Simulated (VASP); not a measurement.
A run of VASP 6.6.1 is set up as follows.

The input INCAR:

```
PREC = Accurate ; ENCUT = 600
EDIFF = 1E-6 ; ISMEAR = 0
SIGMA = 0.1 ; LREAL = F
LASPH = T ; NELM = 120
ALGO = Normal ; ISIF = 2
LWAVE = F ; LCHARG = F
GGA = PE ; NBANDS = 34
GGA_COMPAT = F
```

The input KPOINTS:

```
Automatic mesh
0
Gamma
  6 6 2
```

Contents of POSCAR:

```
SnGe2N2
1.0
    3.1137027257      0.0000000000      0.0000000000
   -1.5568513628      2.6965456603      0.0000000000
    0.0000000000      0.0000000000     11.9946300919
Sn Ge N
1 2 2
Direct
    0.0000000000      0.0000000000      0.0000000000
    0.3333333333      0.6666666667      0.6065216318
    0.3333333333      0.6666666667      0.3934783682
    0.6666666667      0.3333333333      0.6593354888
    0.6666666667      0.3333333333      0.3406645112
```

Potentials or basis: VASP PAW PBE potentials, release 64 (Sn_d, Ge_d, N).

Launch:

```sh
$ cat potpaw_PBE.64/Sn_d/POTCAR potpaw_PBE.64/Ge_d/POTCAR potpaw_PBE.64/N/POTCAR > POTCAR
$ mpirun -np 1 vasp_std > vasp.out
```

Task: What does it give for the largest force?

Result: 0.064 eV/Å.

Task: Estimate the pressure.

Result: -0.5 GPa.

Forces on the atoms (eV/Å):
```
Sn   0.000  0.000  0.000
Ge   0.000  0.000 -0.020
Ge   0.000  0.000  0.020
N    0.000  0.000  0.064
N    0.000  0.000 -0.064
```

Caveat: the k points lie up to 0.39 Å⁻¹ apart, too coarse for converged energies and pressures of a metal.

The PBE single point behind this (5 atoms in its input) took 62 s (wall time) on one MPI rank of Intel Xeon 8481C. The host was shared, so the time is rough.
